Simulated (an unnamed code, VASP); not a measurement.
**InSe: VASP beside the unnamed code**

```
In Se
1.0
     2.00000    1.15470    8.44000
    -2.00000    1.15470    8.44000
     0.00000   -2.30940    8.44000
In Se
2 2
Direct
  0.88860 0.88860 0.88860
  0.00000 0.00000 0.00000
  0.17190 0.17190 0.17190
  0.38350 0.38350 0.38350
```

Alike in both runs: functional PBE; k mesh 6 × 6 × 6; occupations fermi-dirac, width 0.05 eV; non-collinear spin, spin-orbit coupling.

```csv
,VASP,unnamed code
version,VASP 6.6.1,unnamed code
potentials or method,"VASP PAW PBE potentials, release 64 (In_d, Se)",unnamed-code PAW
plane-wave cutoff (eV),520,420
valence electrons in the cell,38,58
task,single point,band structure
```

|  | VASP | unnamed code | unnamed code less VASP |
| --- | --- | --- | --- |
| pressure (GPa) | 2.8 | 2.7 | -0.07 |
| traceless stress, the component that is largest in VASP (GPa) | -0.84 | -0.84 | +0.002 |
| rms of the force components (eV/Å) | 0.187 | 0.178 | -0.0096 |

Atom by atom the forces differ by 0.010 eV/Å (rms over components). With one functional, cell and mesh, what is left measures potentials, basis and numerics. VASP's potentials hold 38 valence electrons a cell and the unnamed code's 58, so a difference there can come from the potentials and not from the codes.

How long it took:

|  | VASP | unnamed code |
| --- | --- | --- |
| wall time | not given | 231 s |
| run on | 1 core | 2 threads |
| processor | Intel Xeon Platinum 8488C (Sapphire Rapids) | Intel Xeon at 2.5 GHz (Skylake/Cascade Lake) |
| launch command | `mpirun -np 1 vasp_ncl > vasp.out` | `dft run input.yaml --threads 2 --pin off --max-ram 5632MiB --backend cpu --events-out ev --progress --plain --runs-dir out` |

Each run was timed once on a shared host, so it is rough. A run may also have computed things that aren't shown. The unnamed code was a development build.
